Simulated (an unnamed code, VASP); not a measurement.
**MgSe: VASP beside the unnamed code**

```
Mg Se
1.0
     4.21950    0.00000    0.00000
    -2.10975    3.65419    0.00000
     0.00000    0.00000    6.81863
Mg Se
2 2
Direct
  0.66667 0.33333 0.49819
  0.33333 0.66667 0.99819
  0.66667 0.33333 0.87681
  0.33333 0.66667 0.37681
```

Change from the starting cell: z stretched by +0.5 %, x and y held.

Alike in both runs: functional PBEsol; k mesh 6 × 6 × 4; no spin polarisation.

The unnamed code relaxed the structure, and its values are those at the end. VASP's run is a single point on that final structure, the one shown.

|  | VASP | unnamed code |
| --- | --- | --- |
| version | VASP 6.6.1 | unnamed code |
| potentials or method | VASP PAW PBE potentials, release 64 (Mg, Se), cutoff 600 eV | all-electron LAPW, scalar-relativistic |
| occupations | gaussian, width 0.01 eV | fixed |

```tsv
	VASP	unnamed code	unnamed code less VASP
gap on the k mesh at the Fermi level (eV)	2.52	2.52	-0.002
pressure (GPa)	-0.2	-0.2	-0.01
```

VASP's potentials were made for PBE, not for PBEsol. The unnamed code ran all-electron here, and VASP with PAW potentials.

Time and hardware:

- unnamed code: 47 s of wall time on 2 threads of an Intel Xeon Platinum 8488C (Sapphire Rapids), started by `dft run input.yaml --threads 2 --pin off --max-ram 6144MiB --backend cpu --events-out ev --progress --plain --runs-dir out`.

Each run was timed once on a host shared with other jobs, which can slow it. The unnamed code's time covers its whole relaxation, of 3 steps. The unnamed code was a development build.
